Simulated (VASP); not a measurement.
A run of VASP 6.6.1 is set up as follows.

File INCAR:

```
SYSTEM = Ti
PREC     = Accurate       ! precision mode
ENCUT    = 520            ! plane-wave cutoff, eV
EDIFF    = 1E-6           ! SCF threshold, eV
ISMEAR   = 0              ! smearing method
SIGMA    = 0.15           ! smearing width, eV
LREAL    = .False.        ! projectors in reciprocal space
LASPH    = .True.         ! aspherical terms in the spheres
NELM     = 60             ! most SCF steps
ALGO     = Fast           ! electronic algorithm
ISIF     = 2              ! what is computed and relaxed
LWAVE    = .False.        ! write WAVECAR
LCHARG   = .False.        ! write CHGCAR
GGA      = PS             ! functional
NBANDS   = 19             ! bands
```

KPOINTS

```
Automatic mesh
0
Gamma
  18 18 10
  0 0 0
```

Contents of POSCAR:

```
Ti
1.0
    2.7139980316      0.0000000000      0.0000000000
   -1.3569990158      2.3503912412      0.0000000000
    0.0000000000      0.0000000000      5.0608800000
Ti
2
Direct
    0.3333333333      0.6666666667      0.2500000000
    0.6666666667      0.3333333333      0.7500000000
```

Potentials or basis: VASP PAW PBE potentials, release 64 (Ti_sv).

The run is started by

```console
$ cat potpaw_PBE.64/Ti_sv/POTCAR > POTCAR
$ mpirun -np 1 vasp_std > vasp.out
```

(1) What does it give for the pressure?

(2) Estimate the band gap on the k mesh.

Results:

(1) 3.5 GPa.

(2) zero (bands 12 and 13 overlap by 0.30 eV).

Caveat: the cell differs from its parent crystal (strain -0.080 along x and y, +0.080 along z); the stress differs along the axes, from -6 to 8 GPa; the PAW data sets were made with another functional, which shifts forces and pressure a little.

Cost: the PBEsol single point behind this (2 atoms in its input) needed 3.5 min of wall time on one MPI rank of AMD EPYC 9R45 (Zen 5). The host was shared, so the time is rough.
